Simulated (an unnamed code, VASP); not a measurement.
One calculation of Mg, two programs

```xyz
2
Lattice="3.1507 0.0000 0.0000 -1.5753 2.7286 0.0000 0.0000 0.0000 5.0241" Properties=species:S:1:pos:R:3 pbc="T T T"
Mg    0.0000    1.8190    1.2560
Mg    1.5753    0.9095    3.7680
```

Alike in both runs: task relaxation of cell and atoms; functional LDA; k mesh 12 × 12 × 8; occupations fermi-dirac, width 0.15 eV; no spin polarisation.

|  | VASP | unnamed code |
| --- | --- | --- |
| version | VASP 6.6.1 | unnamed code |
| potentials or method | VASP PAW LDA potentials, release 64 (Mg) | scalar-relativistic, plane waves, PAW |
| plane-wave cutoff (eV) | 600 | 600 |
| valence electrons in the cell | 4 | 20 |

|  | VASP | unnamed code | unnamed code less VASP |
| --- | --- | --- | --- |
| gap on the k mesh at the Fermi level, each at its own relaxed structure (eV) | none | none | - |
| relaxed volume (Å³/atom) | 21.47 | 21.65 | +0.173 |
| relaxed length of the cell vector where the two differ most in proportion (Å) | 3.138 | 3.146 | +0.0085 |

The unnamed code warns that its potentials were made for another functional, while VASP's fit it. LDA's correlation is that of Perdew and Zunger in VASP and of Perdew and Wang (1992) in the unnamed code. A gap of «none» marks a metal or a gap that the smearing closes. VASP's potentials hold 4 valence electrons a cell and the unnamed code's 20, so a difference there can come from the potentials and not from the codes.

How long it took:

|  | VASP | unnamed code |
| --- | --- | --- |
| wall time | not given | 1.6 s |
| run on | 1 core | 4 threads |
| processor | AMD EPYC 7R13 (Zen 3) | AMD EPYC 9R45 (Zen 5) |
| launch command | `mpirun -np 1 vasp_std > vasp.out` | `dft run input.yaml --threads 4 --pin off --max-ram 10240MiB --backend cpu --events-out ev --progress --plain --runs-dir out` |

Each run was timed once on a shared host, so it is rough. The unnamed code's time covers its whole relaxation, of 4 steps. The unnamed code was a development build. These times show the scale of the cost.
